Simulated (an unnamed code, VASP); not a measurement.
## Cd3Hg2O5 in VASP and in the unnamed code

```
CELL_PARAMETERS angstrom
3.04210 -1.76386 0.13742
3.04210 1.76386 0.13742
-1.34614 0.00000 15.14810
ATOMIC_POSITIONS crystal
Cd 0.25829 0.42304 0.58692
Cd 0.57696 0.74171 0.41308
Cd 0.90989 0.09011 0.00000
Hg 0.24411 0.41406 0.20678
Hg 0.58594 0.75589 0.79322
O 0.91997 0.08003 0.50000
O 0.23576 0.40050 0.33782
O 0.25046 0.43088 0.07592
O 0.56912 0.74954 0.92408
O 0.59950 0.76424 0.66218
```

Alike in both runs: functional PBE; k mesh 6 × 6 × 2; occupations gaussian, width 0.1 eV; no spin polarisation.

The unnamed code relaxed the structure, and its values are those at the end. VASP's run is a single point on that final structure, the one shown.

```csv
,VASP,unnamed code
version,VASP 6.6.1,unnamed code
potentials or method,"VASP PAW PBE potentials, release 64 (Cd, Hg, O)","scalar-relativistic, plane waves, PAW"
plane-wave cutoff (eV),600,420
valence electrons in the cell,90,130
```

The unnamed code gave:

| Property | Result |
| --- | --- |
| gap on the k mesh at the Fermi level (eV) | none |
| pressure (GPa) | -0.1 |
| rms of the force components (eV/Å) | 0.014 |

Question: What did VASP give for the same quantities?

Answer: gap on the k mesh at the Fermi level (eV): none; pressure (GPa): 1.2; rms of the force components (eV/Å): 0.084.

A gap of «none» marks a metal or a gap that the smearing closes. VASP's potentials hold 90 valence electrons a cell and the unnamed code's 130, so a difference there can come from the potentials and not from the codes.

Neither program's run includes spin-orbit coupling.

How long it took:

- unnamed code: 255 s of wall time on 4 threads of an Arm Neoverse V1, started by `dft run input.yaml --threads 4 --pin off --max-ram 8192MiB --backend cpu --events-out ev --progress --plain --runs-dir out`.

Each time is that of a single run on a host shared with other jobs, which can slow it. The unnamed code's time covers its whole relaxation, of 22 steps. The unnamed code was a development build.
